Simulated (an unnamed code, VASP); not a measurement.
# Te2Pd: VASP beside the unnamed code

```
Pd Te
1.0
     3.98759    0.00000    0.00000
    -1.99379    3.45335    0.00000
     0.00000    0.00000   30.61846
Pd Te
1 2
Direct
  0.00000 0.00000 0.29394
  0.33333 0.66667 0.33937
  0.66667 0.33333 0.24852
```

Alike in both runs: task single point; functional HSE06; k mesh 6 × 6 × 1; no spin polarisation.

|  | VASP | unnamed code |
| --- | --- | --- |
| version | VASP 6.6.1 | unnamed code |
| potentials or method | VASP PAW PBE potentials, release 64 (Pd, Te) | plane waves, PAW |
| plane-wave cutoff (eV) | 400 | 420 |
| occupations | gaussian, width 0.01 eV | fixed |
| valence electrons in the cell | 22 | 50 |

The unnamed code gave:

```
gap on the k mesh at the Fermi level (eV) : 0.73
rms of the force components (eV/Å)        : 0.122
```

What did VASP give for the same quantities?

gap on the k mesh at the Fermi level (eV): 0.70; rms of the force components (eV/Å): 0.139.

Atom by atom the forces differ by 0.018 eV/Å (rms over components). VASP's potentials hold 22 valence electrons a cell and the unnamed code's 50, so a difference there can come from the potentials and not from the codes. The unnamed code's warnings: stress exchange threshold loose, stress scf threshold loose.

Neither program's run includes spin-orbit coupling.

Cost of the runs:

- unnamed code: 182 s of wall time on 4 threads of an Arm Neoverse V1, started by `dft run input.yaml --threads 4 --pin off --max-ram 5529MiB --backend cpu --events-out ev --progress --plain --runs-dir out`.

Each run was timed once on a host shared with other jobs, which can slow it. A run may also have computed things that aren't shown. The unnamed code was a development build.
